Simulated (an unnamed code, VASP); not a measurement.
## RbBr: VASP beside the unnamed code

```
CELL_PARAMETERS angstrom
0.00000 3.53939 3.44287
3.53939 0.00000 3.44287
3.53939 3.53939 0.00000
ATOMIC_POSITIONS crystal
Rb 0.00000 0.00000 0.00000
Br 0.50000 0.50000 0.50000
```

Change from the starting cell: epitaxial_xy strain +2.3%.

Alike in both runs: task single point; functional HSE06; k mesh 4 × 4 × 4; no spin polarisation.

|  | VASP | unnamed code |
| --- | --- | --- |
| version | VASP 6.6.1 | unnamed code |
| potentials or method | VASP PAW PBE potentials, release 64 (Rb_sv, Br) | plane waves, PAW |
| plane-wave cutoff (eV) | 520 | 420 |
| occupations | gaussian, width 0.01 eV | fixed |
| valence electrons in the cell | 16 | 16 |

```tsv
	VASP	unnamed code	unnamed code less VASP
gap on the k mesh at the Fermi level (eV)	5.32	5.32	0.000
pressure (GPa)	-0.2	-0.2	-0.01
traceless stress, the component that is largest in VASP (GPa)	0.44	0.44	-0.003
```

The unnamed code's warnings: stress exchange threshold loose, stress scf threshold loose.
